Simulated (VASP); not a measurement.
# MgS (R-3m) in VASP: single point with PBE

Aim: the single point of MgS with PBE.

All numbers are computed with VASP 6.6.1; they aren't measurements. Logs are shortened: lines on timing, memory, paths and dates and some standing lists are left out, and cuts for length are marked.

### 1 The cell of the first run

Symmetry: R-3m, No. 166, trigonal system. Conventional cell: a = 3.708 Å, b = 3.708 Å, c = 8.968 Å, α = 90.00°, β = 90.00°, γ = 120.00°. Mg (site symmetry -3m) has 6 S at 2.61 Å within 3.4 Å. Within 3.4 Å of S (site symmetry -3m) lie 6 Mg at 2.61 Å.

### 2 Single point, PBE (strained cell)

Contents of INCAR:

```
SYSTEM = MgS
PREC = Accurate
ENCUT = 600
EDIFF = 1E-6
ISMEAR = 0
SIGMA = 0.02
LREAL = .False.
LASPH = .True.
NELM = 120
ALGO = Normal
ISIF = 2
LWAVE = .False.
LCHARG = .False.
GGA = PE
NBANDS = 11
GGA_COMPAT = .False.
```

Contents of KPOINTS:

```
Automatic mesh
0
Gamma
  6 6 6
  0 0 0
```

Contents of POSCAR:

```
MgS
1.0
   -0.0217924382      2.5998378767      2.5998378767
    2.5998378767     -0.0217924382      2.5998378767
    2.5998378767      2.5998378767     -0.0217924382
Mg S
1 1
Direct
    0.0000000000      0.0000000000      0.0000000000
    0.5000000000      0.5000000000      0.5000000000
```

Potentials or basis: VASP PAW PBE potentials, release 64 (Mg, S).

Launch:

```bash
$ cat potpaw_PBE.64/Mg/POTCAR potpaw_PBE.64/S/POTCAR > POTCAR
$ mpirun -np 1 vasp_std > vasp.out
```

OUTCAR:

```text
SYSTEM = MgS
   PREC = Accurate
   ENCUT = 600
   EDIFF = 1E-6
   ISMEAR = 0
   LREAL = .False.
   LASPH = .True.
   NELM = 120
   ISIF = 2
   GGA = PE

 ion  position               nearest neighbor table
   1  0.000  0.000  0.000-   2 2.61   2 2.61   2 2.61   2 2.61   2 2.61   2 2.61
   2  0.500  0.500  0.500-   1 2.61   1 2.61   1 2.61   1 2.61   1 2.61   1 2.61

  LATTYP: Found a trigonal (rhomboedric) cell.
 ALAT       =     3.6767905680
 COS(alpha) =     0.4916005000

  Lattice vectors:

 A1 = (  -0.0217924382,   2.5998378767,   2.5998378767)
 A2 = (   2.5998378767,  -0.0217924382,   2.5998378767)
 A3 = (   2.5998378767,   2.5998378767,  -0.0217924382)

Analysis of symmetry for initial positions (statically):
=====================================================================
 Subroutine PRICEL returns:
 Original cell was already a primitive cell.

 Routine SETGRP: Setting up the symmetry group for a
 trigonal (rhombohedral) supercell.

 Subroutine GETGRP returns: Found 12 space group operations
 (whereof 12 operations were pure point group operations)
 out of a pool of 12 trial point group operations.

The static configuration has the point symmetry D_3d.

Analysis of symmetry for dynamics (positions and initial velocities):
=====================================================================
 Subroutine PRICEL returns:
 Original cell was already a primitive cell.

 Routine SETGRP: Setting up the symmetry group for a
 trigonal (rhombohedral) supercell.

 Subroutine GETGRP returns: Found 12 space group operations
 (whereof 12 operations were pure point group operations)
 out of a pool of 12 trial point group operations.

The dynamic configuration has the point symmetry D_3d.

 Subroutine INISYM returns: Found 12 space group operations
 (whereof 12 operations are pure point group operations),
 and found     1 'primitive' translations

----------------------------------------------------------------------------------------

                                     Primitive cell

  volume of cell :      35.5873

  direct lattice vectors                    reciprocal lattice vectors
    -0.021792438  2.599837877  2.599837877    -0.189918319  0.191523715  0.191523715
     2.599837877 -0.021792438  2.599837877     0.191523715 -0.189918319  0.191523715
     2.599837877  2.599837877 -0.021792438     0.191523715  0.191523715 -0.189918319

  length of vectors
     3.676790568  3.676790568  3.676790568     0.330804526  0.330804526  0.330804526

  position of ions in fractional coordinates (direct lattice)
     0.000000000  0.000000000  0.000000000
[... 89 lines left out ...]
   NELECT =       8.0000    total number of electrons
   NUPDOWN=      -1.0000    fix difference up-down
   EMIN   =  10.00;   EMAX   =-10.00  energy-range for DOS
   EFERMI =   0.00;   METHOD = LEGACY
   ISMEAR =     0;   SIGMA  =   0.02  broadening in eV -4-tet -1-fermi 0-gaus
   EFERMI_NEDOS =   21; number of points for ismear=-14 and -15
   IALGO  =     38    algorithm
   IMIX   =      4    mixing-type and parameters
     AMIX     =   0.40;   BMIX     =  1.00
     AMIX_MAG =   1.60;   BMIX_MAG =  1.00
  volume/ion in A,a.u.               =      17.79       120.08
  Fermi-wavevector in a.u.,A,eV,Ry     =   0.995420  1.881071 13.481487  0.990861
  Thomas-Fermi vector in A             =   2.127439
   LORBIT       =      0    0 simple, 1 ext, 2 COOP (PROOUT), +10 PAW based schemes
   GGA     = PE    functional components
   LHFCALC =     F    Hartree Fock is set to
   AEXX    =    0.0000 exact exchange contribution
   IVDW    =     0    specifies the selected vdW correction
   LEPSILON=     F    determine dielectric tensor
   LRPA    =     F    only Hartree local field effects (RPA)
 non-spin polarized calculation
 Gauss-broadening in eV      SIGMA  =   0.02
  energy-cutoff  :      600.00
  volume of cell :       35.59
 maximum number of plane-waves:      1241
 NGX is ok and might be reduce to    30

 number of electron       7.9999999 magnetization

 Free energy of the ion-electron system (eV)
  ---------------------------------------------------
  ext. energy  EPLUGINS =         0.00000000
  ---------------------------------------------------
  free energy    TOTEN  =        -8.49950846 eV

  energy without entropy =       -8.49950846  energy(sigma->0) =       -8.49950846

 E-fermi :   3.8822     XC(G=0):  -9.6448

 val. band max:        3.7094093758   @ k =   0.0000   0.0000   0.0000
 cond. band min:       6.3834856163   @ k =   0.5000   0.5000   0.0000
 fundamental gap:      2.6740762405
 Fermi energy:         3.8822334384

 k-point     1 :       0.0000    0.0000    0.0000
  band No.  band energies     occupation
      1      -8.9725      2.00000
      2       3.5987      2.00000
      3       3.5987      2.00000
      4       3.7094      2.00000
      5       7.2595      0.00000
      6      11.5251      0.00000
      7      11.5251      0.00000
      8      11.7394      0.00000
      9      13.9728      0.00000
     10      13.9728      0.00000
     11      16.1377      0.00000
[... 309 lines left out ...]
 k-point    24 :      -0.3333    0.5000    0.1667
  band No.  band energies     occupation
      1      -7.2973      2.00000
      2      -0.0648      2.00000
      3       1.0903      2.00000
      4       1.4534      2.00000
      5       8.0053      0.00000
      6       9.8681      0.00000
      7      12.7314      0.00000
      8      13.4030      0.00000
      9      17.3255      0.00000
     10      18.5871      0.00000
     11      18.9889      0.00000

 [... further k-points ...]

------------------------ aborting loop because EDIFF is reached ----------------------------------------

  FORCE on cell =-STRESS in cart. coord.  units (eV):
  Direction    XX          YY          ZZ          XY          YZ          ZX
  --------------------------------------------------------------------------------------
  -------------------------------------------------------------------------------------
  Total        0.0244651      0.0244651      0.0244651      0.0996077      0.0996077      0.0996077
  in kB        1.1014435      1.1014435      1.1014435      4.4844411      4.4844411      4.4844411
  external PRESSURE =       1.1014435 kB  Pullay stress =       0.0000000 kB

 VOLUME and BASIS-vectors are now :
 -----------------------------------------------------------------------------
  energy-cutoff  :      600.00
  volume of cell :       35.59
      direct lattice vectors                 reciprocal lattice vectors
    -0.021792438  2.599837877  2.599837877    -0.189918319  0.191523715  0.191523715
     2.599837877 -0.021792438  2.599837877     0.191523715 -0.189918319  0.191523715
     2.599837877  2.599837877 -0.021792438     0.191523715  0.191523715 -0.189918319

 POSITION                                       TOTAL-FORCE (eV/Angst)
 -----------------------------------------------------------------------------------
      0.00000      0.00000      0.00000        -0.000000      0.000000      0.000000
      2.58894      2.58894      2.58894         0.000000     -0.000000     -0.000000
 -----------------------------------------------------------------------------------
    total drift:                               -0.000000     -0.000000      0.000000

  FREE ENERGIE OF THE ION-ELECTRON SYSTEM (eV)
  ---------------------------------------------------
  free  energy   TOTEN  =        -8.4995084628 eV

  energy  without entropy=       -8.4995084628  energy(sigma->0) =       -8.49950846
```

OSZICAR:

```text
N       E                     dE             d eps       ncg     rms          rms(c)
DAV:   1     0.241655797710E+02    0.24166E+02   -0.38431E+03   728   0.655E+02
DAV:   2    -0.724841828311E+01   -0.31414E+02   -0.29686E+02   853   0.106E+02
DAV:   3    -0.890005463950E+01   -0.16516E+01   -0.16487E+01   867   0.252E+01
DAV:   4    -0.891100570719E+01   -0.10951E-01   -0.10950E-01   847   0.244E+00
DAV:   5    -0.891109673489E+01   -0.91028E-04   -0.91027E-04   899   0.228E-01    0.436E+00
DAV:   6    -0.854037795288E+01    0.37072E+00   -0.80300E-01   776   0.352E+00    0.340E+00
DAV:   7    -0.849972846152E+01    0.40649E-01   -0.21769E-01   842   0.202E+00    0.226E+00
DAV:   8    -0.849979475859E+01   -0.66297E-04   -0.15408E-02   761   0.756E-01    0.101E+00
DAV:   9    -0.849949338322E+01    0.30138E-03   -0.82602E-04   818   0.168E-01    0.347E-01
DAV:  10    -0.849951156676E+01   -0.18184E-04   -0.22564E-04   809   0.697E-02    0.402E-02
DAV:  11    -0.849950855325E+01    0.30135E-05   -0.20977E-05   835   0.203E-02    0.198E-02
DAV:  12    -0.849950846282E+01    0.90426E-07   -0.68537E-07   510   0.520E-03
   1 F= -.84995085E+01 E0= -.84995085E+01  d E =-.194564E-36
```

It took 14 s on 1 thread of Intel Xeon 8481C, shared host; peak memory 0.18 GiB.

What came out:

```
Free energy            : -8.4995 eV
Pressure               : 0.1 GPa
Band gap on the k mesh : 2.67 eV (least direct gap 3.55 eV)
```

Caveat: the cell differs from its parent crystal (strained cell). A k mesh can miss the band edges.
